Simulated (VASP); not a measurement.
# Re (P6_3/mmc) in VASP: single point with PBEsol+D4

Aim: the single point of Re with PBEsol+D4.

All numbers are computed with VASP 6.6.1; they aren't measurements. Logs are shortened: lines on timing, memory, paths and dates and some standing lists are left out, and cuts for length are marked.

### 1 The cell of the first run

The structure is hexagonal, space group P6_3/mmc (No. 194). The conventional cell has a = 2.741 Å, b = 2.741 Å, c = 4.428 Å, α = 90.00°, β = 90.00°, γ = 120.00°. Within 3.6 Å of Re (site symmetry -6m2) lie 12 Re at 2.72 to 2.74 Å.

### 2 Single point, PBEsol+D4

INCAR reads:

```
SYSTEM = Re
ALGO = Normal
EDIFF = 1E-6
ENCUT = 600
GGA = PS
GGA_COMPAT = .FALSE.
ISIF = 2
ISMEAR = 0
IVDW = 13
LASPH = .TRUE.
LCHARG = .FALSE.
LREAL = .FALSE.
LWAVE = .FALSE.
NBANDS = 14
NELM = 120
PREC = Accurate
SIGMA = 0.1
```

KPOINTS reads:

```
k-points
0
G
  18 18 10
  0 0 0
```

POSCAR reads:

```
Re
1.0
    2.7408043537      0.0000000000      0.0000000000
   -1.3704021768      2.3736061971      0.0000000000
    0.0000000000      0.0000000000      4.4278531730
Re
2
Direct
    0.3333333333      0.6666666667      0.2500000000
    0.6666666667      0.3333333333      0.7500000000
```

Potentials or basis: VASP PAW PBE potentials, release 64 (Re).

Started as:

```console
$ cat potpaw_PBE.64/Re/POTCAR > POTCAR
$ mpirun -np 1 vasp_std > vasp.out
```

OUTCAR:

```text
SYSTEM = Re
   EDIFF = 1E-6
   ENCUT = 600
   GGA = PS
   ISIF = 2
   ISMEAR = 0
   IVDW = 13
   LASPH = .TRUE.
   LREAL = .FALSE.
   NELM = 120
   PREC = Accurate

 ion  position               nearest neighbor table
   1  0.333  0.667  0.250-   2 2.72   2 2.72   2 2.72   2 2.72   2 2.72   2 2.72
   2  0.667  0.333  0.750-   1 2.72   1 2.72   1 2.72   1 2.72   1 2.72   1 2.72

  LATTYP: Found a hexagonal cell.
 ALAT       =     2.7408043537
 C/A-ratio  =     1.6155305529

  Lattice vectors:

 A1 = (   2.7408043537,   0.0000000000,   0.0000000000)
 A2 = (  -1.3704021768,   2.3736061971,   0.0000000000)
 A3 = (   0.0000000000,   0.0000000000,   4.4278531730)

Analysis of symmetry for initial positions (statically):
=====================================================================
 Subroutine PRICEL returns:
 Original cell was already a primitive cell.

 Routine SETGRP: Setting up the symmetry group for a
 hexagonal supercell.

 Subroutine GETGRP returns: Found 24 space group operations
 (whereof 12 operations were pure point group operations)
 out of a pool of 24 trial point group operations.

The static configuration has the point symmetry D_3d.
 The point group associated with its full space group is D_6h.

Analysis of symmetry for dynamics (positions and initial velocities):
=====================================================================
 Subroutine PRICEL returns:
 Original cell was already a primitive cell.

 Routine SETGRP: Setting up the symmetry group for a
 hexagonal supercell.

 Subroutine GETGRP returns: Found 24 space group operations
 (whereof 12 operations were pure point group operations)
 out of a pool of 24 trial point group operations.

The dynamic configuration has the point symmetry D_3d.
 The point group associated with its full space group is D_6h.

 Subroutine INISYM returns: Found 24 space group operations
 (whereof 12 operations are pure point group operations),
 and found     1 'primitive' translations

----------------------------------------------------------------------------------------

                                     Primitive cell

  volume of cell :      28.8058

  direct lattice vectors                    reciprocal lattice vectors
     2.740804354  0.000000000  0.000000000     0.364856396  0.210649939  0.000000000
    -1.370402177  2.373606197  0.000000000     0.000000000  0.421299877  0.000000000
     0.000000000  0.000000000  4.427853173     0.000000000  0.000000000  0.225843080

  length of vectors
     2.740804354  2.740804354  4.427853173     0.421299877  0.421299877  0.225843080

  position of ions in fractional coordinates (direct lattice)
     0.333333333  0.666666667  0.250000000
     0.666666667  0.333333333  0.750000000

  ion indices of the primitive-cell ions
   primitive index   ion index
                 1           1
                 2           2

----------------------------------------------------------------------------------------

 KPOINTS: k-points

Automatic generation of k-mesh.
 Grid dimensions read from file:
 generate k-points for:   18   18   10

 Generating k-lattice:

  Cartesian coordinates                     Fractional coordinates (reciprocal lattice)
     0.020269800  0.011702774  0.000000000     0.055555556  0.000000000  0.000000000
     0.000000000  0.023405549  0.000000000     0.000000000  0.055555556  0.000000000
     0.000000000  0.000000000  0.022584308     0.000000000  0.000000000  0.100000000

  Length of vectors
     0.023405549  0.023405549  0.022584308

  Shift w.r.t. Gamma in fractional coordinates (k-lattice)
     0.000000000  0.000000000  0.000000000

 Subroutine IBZKPT returns following result:
 ===========================================

 Found    222 irreducible k-points:

 Following reciprocal coordinates:
            Coordinates               Weight
  0.000000  0.000000  0.000000      1.000000
  0.055556  0.000000  0.000000      6.000000
  0.111111  0.000000  0.000000      6.000000
  0.166667  0.000000  0.000000      6.000000
  0.222222  0.000000  0.000000      6.000000
  0.277778  0.000000  0.000000      6.000000
[... 16 lines left out ...]
  0.333333  0.111111  0.000000     12.000000
  0.388889  0.111111  0.000000     12.000000
 [... further k-points ...]
   k-points           NKPTS =    222   k-points in BZ     NKDIM =    222   number of bands    NBANDS=     14
   number of dos      NEDOS =    301   number of ions     NIONS =      2
   total plane-waves  NPLWV =  20736
   dimension x,y,z NGX =    24 NGY =   24 NGZ =   36
   dimension x,y,z NGXF=    48 NGYF=   48 NGZF=   72
   ions per type =               2
   NGX,Y,Z   is equivalent  to a cutoff of  14.56, 14.56, 13.52 a.u.
   NGXF,Y,Z  is equivalent  to a cutoff of  29.11, 29.11, 27.03 a.u.
 SYSTEM =  Re
   PREC   = accura    normal or accurate (medium, high low for compatibility)
   ISTART =      0    job   : 0-new  1-cont  2-samecut
   ICHARG =      2    charge: 1-file 2-atom 10-const
   ISPIN  =      1    spin polarized calculation?
   LNONCOLLINEAR =      F non collinear calculations
   LSORBIT =      F    spin-orbit coupling
   LASPH  =      T    aspherical Exc in radial PAW
   ENCUT  =  600.0 eV  44.10 Ry    6.64 a.u.   5.47  5.47  8.84*2*pi/ulx,y,z
   NELM   =    120;   NELMIN=  2; NELMDL= -5     # of ELM steps
   EDIFF  = 0.1E-05   stopping-criterion for ELM
   LREAL  =      F    real-space projection
   EDIFFG = 0.1E-04   stopping-criterion for IOM
   NSW    =      0    number of steps for IOM
   IBRION =     -1    ionic relax: 0-MD 1-quasi-New 2-CG
   NFREE  =      0    steps in history (QN), initial steepest desc. (CG)
   ISIF   =      2    stress and relaxation
   ISYM   =      2    0-nonsym 1-usesym 2-fastsym
   POTIM  = 0.5000    time-step for ionic-motion
   TEBEG  =    0.0;   TEEND  =   0.0 temperature during run
   PSTRESS=    0.0 pullay stress
   NELECT =      14.0000    total number of electrons
   NUPDOWN=      -1.0000    fix difference up-down
   EMIN   =  10.00;   EMAX   =-10.00  energy-range for DOS
   EFERMI =   0.00;   METHOD = LEGACY
   ISMEAR =     0;   SIGMA  =   0.10  broadening in eV -4-tet -1-fermi 0-gaus
   EFERMI_NEDOS =   21; number of points for ismear=-14 and -15
   IALGO  =     38    algorithm
   IMIX   =      4    mixing-type and parameters
     AMIX     =   0.40;   BMIX     =  1.00
     AMIX_MAG =   1.60;   BMIX_MAG =  1.00
  volume/ion in A,a.u.               =      14.40        97.20
  Fermi-wavevector in a.u.,A,eV,Ry     =   1.287135  2.432333 22.541007  1.656717
  Thomas-Fermi vector in A             =   2.419168
   LORBIT       =      0    0 simple, 1 ext, 2 COOP (PROOUT), +10 PAW based schemes
   GGA     = PS    functional components
   LHFCALC =     F    Hartree Fock is set to
   AEXX    =    0.0000 exact exchange contribution
   IVDW    =    13    specifies the selected vdW correction
   LEPSILON=     F    determine dielectric tensor
   LRPA    =     F    only Hartree local field effects (RPA)
 non-spin polarized calculation
 Gauss-broadening in eV      SIGMA  =   0.10
  energy-cutoff  :      600.00
  volume of cell :       28.81
 maximum number of plane-waves:       989
 NGX is ok and might be reduce to    24

 number of electron      14.0000000 magnetization

 Free energy of the ion-electron system (eV)
  ---------------------------------------------------
  ext. energy  EPLUGINS =         0.00000000
  ---------------------------------------------------
  free energy    TOTEN  =       -26.73779574 eV

  energy without entropy =      -26.72976084  energy(sigma->0) =      -26.73377829

 E-fermi :   7.9677     XC(G=0): -13.9364

 val. band max:        7.9613876212   @ k =   0.3889   0.2222   0.3000
 cond. band min:       7.9696351987   @ k =   0.2778   0.0000   0.5000
 fundamental gap:      0.0082475775
 Fermi energy:         7.9676770271

 k-point     1 :       0.0000    0.0000    0.0000
  band No.  band energies     occupation
      1      -2.0626      2.00000
      2       1.1821      2.00000
      3       6.3396      2.00000
      4       6.3411      2.00000
      5       6.3411      2.00000
      6       7.2092      2.00000
      7       7.2092      2.00000
      8       8.1745      0.00345
      9       8.1745      0.00345
     10       8.6388      0.00000
     11      11.4541      0.00000
     12      11.4541      0.00000
     13      18.2649      0.00000
     14      22.1855      0.00000

 k-point     2 :       0.0556    0.0000    0.0000
  band No.  band energies     occupation
      1      -1.9322      2.00000
      2       1.3054      2.00000
      3       5.9622      2.00000
      4       6.4610      2.00000
      5       6.6740      2.00000
      6       7.1138      2.00000
      7       7.3226      2.00000
      8       7.9122      1.56770
      9       8.0710      0.14398
     10       8.3004      0.00000
     11      11.5255      0.00000
     12      12.0592      0.00000
     13      18.2629      0.00000
     14      22.4797      0.00000

 k-point     3 :       0.1111    0.0000    0.0000
  band No.  band energies     occupation
      1      -1.5526      2.00000
      2       1.6519      2.00000
      3       5.5210      2.00000
      4       6.8004      2.00000
      5       6.8164      2.00000
      6       6.9718      2.00000
      7       7.0960      2.00000
      8       7.6582      1.99999
      9       7.7996      1.98255
     10       8.0408      0.30077
     11      11.7035      0.00000
     12      13.2849      0.00000
     13      18.2232      0.00000
     14      23.2950      0.00000
[... 324 lines left out ...]
 k-point    23 :       0.3333    0.1111    0.0000
  band No.  band energies     occupation
      1       2.0686      2.00000
      2       2.5288      2.00000
      3       2.9632      2.00000
      4       5.2182      2.00000
      5       5.8502      2.00000
      6       6.8006      2.00000
      7       6.9908      2.00000
      8      10.3248      0.00000
      9      11.4113      0.00000
     10      12.1933      0.00000
     11      12.7874      0.00000
     12      17.7589      0.00000
     13      18.4006      0.00000
     14      20.4721      0.00000

 k-point    24 :       0.3889    0.1111    0.0000
  band No.  band energies     occupation
      1       2.2516      2.00000
      2       2.3819      2.00000
      3       2.6853      2.00000
      4       5.6587      2.00000
      5       5.8215      2.00000
      6       6.5661      2.00000
      7       7.3385      2.00000
      8      11.2921      0.00000
      9      11.9146      0.00000
     10      12.2138      0.00000
     11      13.8153      0.00000
     12      16.6384      0.00000
     13      18.3916      0.00000
     14      19.4308      0.00000

 [... further k-points ...]

------------------------ aborting loop because EDIFF is reached ----------------------------------------

  DFT-D4 for vdW energy calculation

  Edisp (eV):   -0.83901

  FORCE on cell =-STRESS in cart. coord.  units (eV):
  Direction    XX          YY          ZZ          XY          YZ          ZX
  --------------------------------------------------------------------------------------
  -------------------------------------------------------------------------------------
  Total       0.03752     0.03752     0.01883     0.00000     0.00000     0.00000
  in kB       2.08704     2.08704     1.04728     0.00000     0.00000     0.00000
  external pressure =        1.74 kB  Pullay stress =        0.00 kB

 VOLUME and BASIS-vectors are now :
 -----------------------------------------------------------------------------
  energy-cutoff  :      600.00
  volume of cell :       28.81
      direct lattice vectors                 reciprocal lattice vectors
     2.740804354  0.000000000  0.000000000     0.364856396  0.210649939  0.000000000
    -1.370402177  2.373606197  0.000000000     0.000000000  0.421299877  0.000000000
     0.000000000  0.000000000  4.427853173     0.000000000  0.000000000  0.225843080

 POSITION                                       TOTAL-FORCE (eV/Angst)
 -----------------------------------------------------------------------------------
     -0.00000      1.58240      1.10696        -0.000000      0.000000      0.000000
      1.37040      0.79120      3.32089         0.000000     -0.000000      0.000000
 -----------------------------------------------------------------------------------
    total drift:                               -0.000000      0.000000     -0.000000

  FREE ENERGIE OF THE ION-ELECTRON SYSTEM (eV)
  ---------------------------------------------------
  free  energy   TOTEN  =       -27.5768099524 eV

  energy  without entropy=      -27.5687750531  energy(sigma->0) =      -27.57279250
```

It took 86 s on 1 thread of Intel Xeon (Emerald Rapids), shared host; peak memory 0.23 GiB.

Results:

| Quantity | Value |
| --- | --- |
| Free energy | -27.5768 eV |
| Pressure | 0.2 GPa |
| Band gap on the k mesh | zero (bands 7 and 8 overlap by 3.30 eV) |
| Dispersion energy per atom | -0.420 eV |

Caveat: the PAW data sets were made with another functional, which shifts forces and pressure a little; spin-orbit coupling is left out, which moves the levels of the heavy elements.
